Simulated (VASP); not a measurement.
# GaAs (F-43m) in VASP: a series of runs

The runs below take GaAs through elastic constants, with PBEsol.

Everything below comes from runs of VASP 6.6.1. Logs are shortened: lines on timing, memory, paths and dates and some standing lists are left out, and cuts for length are marked.

## 1. The cell of the first run

It takes space group F-43m (No. 216, cubic). The conventional cell has a = 5.608 Å, b = 5.608 Å, c = 5.608 Å, α = 90.00°, β = 90.00°, γ = 90.00°. Within 3.2 Å of Ga (site symmetry -43m) lie 4 As at 2.43 Å. Within 3.2 Å of As (site symmetry -43m) lie 4 Ga at 2.43 Å.

## 2. Elastic constants, PBEsol

INCAR reads:

```
SYSTEM = GaAs
  ALGO = Normal
  EDIFF = 1E-8
  ENCUT = 600
  GGA = PS
  IBRION = 6
  ISIF = 3
  ISMEAR = 0
  LASPH = .TRUE.
  LCHARG = .FALSE.
  LREAL = .FALSE.
  LWAVE = .FALSE.
  NELM = 60
  NFREE = 2
  NSW = 1
  POTIM = 0.015
  PREC = Accurate
  SIGMA = 0.01
```

KPOINTS reads:

```
k-points
0
G
  8 8 8
  0 0 0
```

POSCAR reads:

```
GaAs
1.0
    0.0000000000      2.8037834735      2.8037834735
    2.8037834735      0.0000000000      2.8037834735
    2.8037834735      2.8037834735      0.0000000000
Ga As
1 1
Direct
    0.0000000000      0.0000000000      0.0000000000
    0.7500000000      0.7500000000      0.7500000000
```

Potentials or basis: VASP PAW PBE potentials, release 64 (Ga_d, As).

Run with:

```
$ cat potpaw_PBE.64/Ga_d/POTCAR potpaw_PBE.64/As/POTCAR > POTCAR
$ mpirun -np 1 vasp_std > vasp.out
```

OUTCAR:

```text
SYSTEM = GaAs
   EDIFF = 1E-8
   ENCUT = 600
   GGA = PS
   IBRION = 6
   ISIF = 3
   ISMEAR = 0
   LASPH = .TRUE.
   LREAL = .FALSE.
   NELM = 60
   NFREE = 2
   NSW = 1
   POTIM = 0.015
   PREC = Accurate

 ion  position               nearest neighbor table
   1  0.000  0.000  0.000-   2 2.43   2 2.43   2 2.43   2 2.43
   2  0.750  0.750  0.750-   1 2.43   1 2.43   1 2.43   1 2.43

  LATTYP: Found a face centered cubic cell.
 ALAT       =     5.6075669470

  Lattice vectors:

 A1 = (   0.0000000000,   2.8037834735,   2.8037834735)
 A2 = (   2.8037834735,   0.0000000000,   2.8037834735)
 A3 = (   2.8037834735,   2.8037834735,   0.0000000000)

Analysis of symmetry for initial positions (statically):
=====================================================================
 Subroutine PRICEL returns:
 Original cell was already a primitive cell.

 Routine SETGRP: Setting up the symmetry group for a
 face centered cubic supercell.

 Subroutine GETGRP returns: Found 24 space group operations
 (whereof 24 operations were pure point group operations)
 out of a pool of 48 trial point group operations.

The static configuration has the point symmetry T_d .

Analysis of symmetry for dynamics (positions and initial velocities):
=====================================================================
 Subroutine PRICEL returns:
 Original cell was already a primitive cell.

 Routine SETGRP: Setting up the symmetry group for a
 face centered cubic supercell.

 Subroutine GETGRP returns: Found 24 space group operations
 (whereof 24 operations were pure point group operations)
 out of a pool of 48 trial point group operations.

The dynamic configuration has the point symmetry T_d .

 Subroutine INISYM returns: Found 24 space group operations
 (whereof 24 operations are pure point group operations),
 and found     1 'primitive' translations

----------------------------------------------------------------------------------------

                                     Primitive cell

  volume of cell :      44.0822

  direct lattice vectors                    reciprocal lattice vectors
     0.000000000  2.803783473  2.803783473    -0.178330461  0.178330461  0.178330461
     2.803783473  0.000000000  2.803783473     0.178330461 -0.178330461  0.178330461
     2.803783473  2.803783473  0.000000000     0.178330461  0.178330461 -0.178330461

  length of vectors
     3.965148614  3.965148614  3.965148614     0.308877419  0.308877419  0.308877419

  position of ions in fractional coordinates (direct lattice)
     0.000000000  0.000000000  0.000000000
     0.750000000  0.750000000  0.750000000

  ion indices of the primitive-cell ions
   primitive index   ion index
                 1           1
                 2           2

----------------------------------------------------------------------------------------

 KPOINTS: k-points

Automatic generation of k-mesh.
 Grid dimensions read from file:
 generate k-points for:    8    8    8

 Generating k-lattice:

  Cartesian coordinates                     Fractional coordinates (reciprocal lattice)
    -0.022291308  0.022291308  0.022291308     0.125000000  0.000000000  0.000000000
     0.022291308 -0.022291308  0.022291308     0.000000000  0.125000000  0.000000000
     0.022291308  0.022291308 -0.022291308     0.000000000  0.000000000  0.125000000

  Length of vectors
     0.038609677  0.038609677  0.038609677

  Shift w.r.t. Gamma in fractional coordinates (k-lattice)
     0.000000000  0.000000000  0.000000000

 Subroutine IBZKPT returns following result:
 ===========================================

 Found     29 irreducible k-points:

 Following reciprocal coordinates:
            Coordinates               Weight
  0.000000  0.000000  0.000000      1.000000
  0.125000  0.000000  0.000000      8.000000
  0.250000  0.000000  0.000000      8.000000
  0.375000  0.000000  0.000000      8.000000
  0.500000  0.000000  0.000000      4.000000
  0.125000  0.125000  0.000000      6.000000
[... 16 lines left out ...]
  0.500000  0.250000  0.125000     48.000000
 -0.375000  0.250000  0.125000     24.000000
 [... further k-points ...]
   k-points           NKPTS =     29   k-points in BZ     NKDIM =     29   number of bands    NBANDS=     13
   number of dos      NEDOS =    301   number of ions     NIONS =      2
   total plane-waves  NPLWV =  32768
   dimension x,y,z NGX =    32 NGY =   32 NGZ =   32
   dimension x,y,z NGXF=    64 NGYF=   64 NGZF=   64
   ions per type =               1   1
   NGX,Y,Z   is equivalent  to a cutoff of  13.42, 13.42, 13.42 a.u.
[... 37 lines left out ...]
   LHFCALC =     F    Hartree Fock is set to
   AEXX    =    0.0000 exact exchange contribution
   IVDW    =     0    specifies the selected vdW correction
   LEPSILON=     F    determine dielectric tensor
   LRPA    =     F    only Hartree local field effects (RPA)
 finite differences with symmetry
 non-spin polarized calculation
 Gauss-broadening in eV      SIGMA  =   0.01
  energy-cutoff  :      600.00
  volume of cell :       44.08
 maximum number of plane-waves:      1480
   NGX = 15   NGY = 15   NGZ = 15

--------------------------------------- Ionic step        1  -------------------------------------------

 number of electron      18.0000005 magnetization

 Free energy of the ion-electron system (eV)
  ---------------------------------------------------
  ext. energy  EPLUGINS =         0.00000000
  ---------------------------------------------------
  free energy    TOTEN  =        -9.07860560 eV

  energy without entropy =       -9.07860560  energy(sigma->0) =       -9.07860560

------------------------ aborting loop because EDIFF is reached ----------------------------------------

  FORCE on cell =-STRESS in cart. coord.  units (eV):
  Direction    XX          YY          ZZ          XY          YZ          ZX
  --------------------------------------------------------------------------------------
  -------------------------------------------------------------------------------------
  Total        0.5977924      0.5977924      0.5977924      0.0000000     -0.0000000      0.0000000
  in kB       21.7268903     21.7268903     21.7268903      0.0000000     -0.0000000      0.0000000
  external PRESSURE =      21.7268903 kB  Pullay stress =       0.0000000 kB
[... 89 lines left out ...]
  FREE ENERGIE OF THE ION-ELECTRON SYSTEM (eV)
  ---------------------------------------------------
  free  energy   TOTEN  =        -9.0658913478 eV

  energy  without entropy=       -9.0658913478  energy(sigma->0) =       -9.06589135

 E-fermi :   4.3684     XC(G=0):  -9.9512

 val. band max:        4.2448495343   @ k =   0.0000   0.0000   0.0000
 cond. band min:       4.9413413222   @ k =   0.0000   0.0000   0.0000
 fundamental gap:      0.6964917879
 Fermi energy:         4.3684362702

 k-point     1 :       0.0000    0.0000    0.0000
  band No.  band energies     occupation
      1     -10.6697      2.00000
      2     -10.6697      2.00000
      3     -10.6660      2.00000
      4     -10.5792      2.00000
      5     -10.5772      2.00000
      6      -8.8597      2.00000
      7       4.1573      2.00000
      8       4.1573      2.00000
      9       4.2448      2.00000
     10       4.9413      0.00000
     11       7.8585      0.00000
     12       7.8981      0.00000
     13       7.8981      0.00000
[... 356 lines left out ...]
      2     -10.6400      2.00000
      3     -10.6313      2.00000
      4     -10.5848      2.00000
      5     -10.5731      2.00000
      6      -6.5833      2.00000
      7      -2.5227      2.00000
      8       0.7839      2.00000
      9       2.1104      2.00000
     10       7.2326      0.00000
     11       8.2217      0.00000
     12      10.6312      0.00000
     13      11.9571      0.00000

 [... further k-points ...]

[... ionic steps 4 to 14 ...]

--------------------------------------- Ionic step       15  -------------------------------------------

 number of electron      18.0000002 magnetization

------------------------ aborting loop because EDIFF is reached ----------------------------------------
[... 67 lines left out ...]
--------------------------------------- Ionic step       17  -------------------------------------------

 number of electron      18.0000005 magnetization

 Free energy of the ion-electron system (eV)
  ---------------------------------------------------
  ext. energy  EPLUGINS =         0.00000000
  ---------------------------------------------------
  free energy    TOTEN  =        -9.07749702 eV

  energy without entropy =       -9.07749702  energy(sigma->0) =       -9.07749702

 E-fermi :   4.1674     XC(G=0):  -9.8826

 val. band max:        4.0859135917   @ k =   0.0000   0.0000   0.0000
 cond. band min:       4.6804115210   @ k =   0.0000   0.0000   0.0000
 fundamental gap:      0.5944979294
 Fermi energy:         4.1673674038

 k-point     1 :       0.0000    0.0000    0.0000
  band No.  band energies     occupation
      1     -10.7869      2.00000
      2     -10.7851      2.00000
      3     -10.7828      2.00000
      4     -10.6985      2.00000
      5     -10.6985      2.00000
      6      -8.8933      2.00000
      7       3.9921      2.00000
      8       4.0400      2.00000
      9       4.0859      2.00000
     10       4.6804      0.00000
     11       7.7032      0.00000
     12       7.7334      0.00000
     13       7.7659      0.00000
[... 397 lines left out ...]
  FREE ENERGIE OF THE ION-ELECTRON SYSTEM (eV)
  ---------------------------------------------------
  free  energy   TOTEN  =        -9.0774970237 eV

  energy  without entropy=       -9.0774970237  energy(sigma->0) =       -9.07749702

 INTERNAL STRAIN TENSORS FROM STRAINED CELLS
 ============================================

 INTERNAL STRAIN TENSOR FOR ION    1 for displacements in x,y,z  (eV/Angst):
          X           Y           Z          XY          YZ          ZX
  --------------------------------------------------------------------------------
  x    -0.00000    -0.00000    -0.00000    -0.00000    -8.30104     0.00000
  y    -0.00000    -0.00000    -0.00000     0.00000     0.00000    -8.30148
  z     0.00000    -0.00000    -0.00000    -8.30070     0.00000     0.00000

 INTERNAL STRAIN TENSORS FROM DISPLACED ATOMS
 ============================================

 INTERNAL STRAIN TENSOR FOR ION    1 for displacements in x,y,z  (eV/Angst):
          X           Y           Z          XY          YZ          ZX
  --------------------------------------------------------------------------------
  x     0.00000     0.00000     0.00000     0.00000    -8.29808     0.00000
  y    -0.00000    -0.00000    -0.00000     0.00000     0.00000    -8.29808
  z     0.00000     0.00000     0.00000    -8.29808     0.00000     0.00000

 INTERNAL STRAIN TENSOR FOR ION    2 for displacements in x,y,z  (eV/Angst):
          X           Y           Z          XY          YZ          ZX
  --------------------------------------------------------------------------------
  x     0.00000     0.00000     0.00000     0.00000     8.28774     0.00000
  y     0.00000     0.00000     0.00000     0.00000     0.00000     8.28774
  z     0.00000     0.00000     0.00000     8.28774     0.00000     0.00000

 Eigenvectors and eigenvalues of the dynamical matrix
 ----------------------------------------------------

   1 f  =    8.170755 THz    51.338370 2PiTHz  272.547062 cm-1    33.791514 meV
             X         Y         Z           dx          dy          dz
      0.000000  0.000000  0.000000    -0.720099    0.000000   -0.000000
      4.205675  4.205675  4.205675     0.693871    0.000000   -0.000000
[... 21 lines left out ...]
   6 f/i=    0.004669 THz     0.029339 2PiTHz    0.155754 cm-1     0.019311 meV
             X         Y         Z           dx          dy          dz
      0.000000  0.000000  0.000000     0.405166   -0.138487    0.546003
      4.205675  4.205675  4.205675     0.420481   -0.143722    0.566642

--------------------------------------------------------------------------------------------------------

 ELASTIC MODULI CONTR FROM IONIC RELAXATION (kBar)
 Direction    XX          YY          ZZ          XY          YZ          ZX
 --------------------------------------------------------------------------------
 XX          -0.0000     -0.0000     -0.0000      0.0000      0.0000     -0.0000
 YY          -0.0000     -0.0000     -0.0000      0.0000      0.0000     -0.0000
 ZZ          -0.0000     -0.0000     -0.0000      0.0000      0.0000     -0.0000
 XY           0.0000      0.0000      0.0000   -253.3812      0.0000      0.0000
 YZ           0.0000      0.0000      0.0000      0.0000   -253.3812      0.0000
 ZX          -0.0000     -0.0000     -0.0000      0.0000      0.0000   -253.3812
 --------------------------------------------------------------------------------

 TOTAL ELASTIC MODULI (kBar)
 Direction    XX          YY          ZZ          XY          YZ          ZX
 --------------------------------------------------------------------------------
 XX        1177.9406    570.0090    570.0090      0.0000      0.0000     -0.0000
 YY         570.0090   1177.9406    570.0090      0.0000      0.0000      0.0000
 ZZ         570.0090    570.0090   1177.9406      0.0000     -0.0000     -0.0000
 XY           0.0000      0.0000      0.0000    572.6264      0.0000      0.0000
 YZ           0.0000      0.0000     -0.0000      0.0000    572.6264      0.0000
 ZX          -0.0000      0.0000     -0.0000      0.0000      0.0000    572.6264
 --------------------------------------------------------------------------------
```

It took 11 min on 1 thread of Intel Xeon 6975P-C (Granite Rapids), shared host; peak memory 0.34 GiB.

Results:

```
Elastic constants C11, C12, C44                         : 120, 59, 57 GPa
Voigt bulk modulus                                      : 79 GPa
Highest phonon frequency at Γ, LO-TO splitting left out : 273 cm⁻¹
```

Phonon frequencies in cm⁻¹ (negative: imaginary):
| q point | frequencies |
| --- | --- |
| (0.000, 0.000, 0.000) | 0 0 0 273 273 273 |

Elastic tensor in Voigt notation (GPa, in the Cartesian axes of the cell as first typed):
```
120  59  59   0   0   0
 59 120  59   0   0   0
 59  59 120   0   0   0
  0   0   0  57   0   0
  0   0   0   0  57   0
  0   0   0   0   0  57
```

Clamped-ion elastic tensor (GPa):
```
120  59  59   0   0   0
 59 120  59   0   0   0
 59  59 120   0   0   0
  0   0   0  83   0   0
  0   0   0   0  83   0
  0   0   0   0   0  83
```

Note on the elastic constants: the cell is under a pressure of 2.2 GPa, the mean of the first three numbers on the first "in kB" line of OUTCAR. By the convention of its IBRION = 6 tables, VASP leaves the pressure out of the nine constants of the upper-left block (C11, C12, …, C33). The slopes of stress against strain, which give the moduli and decide stability, include it. So 2.2 GPa was added to those nine, and the others, such as C44, are unchanged. That makes C11 120 GPa in place of 118, and the Voigt bulk modulus 79 GPa in place of 77. The table in the OUTCAR excerpt is as VASP printed it.

Caveat: the cell is under stress, which shifts elastic constants; the PAW data sets were made with another functional, which shifts forces and pressure a little.

(Part 1 of 2 ends here.)
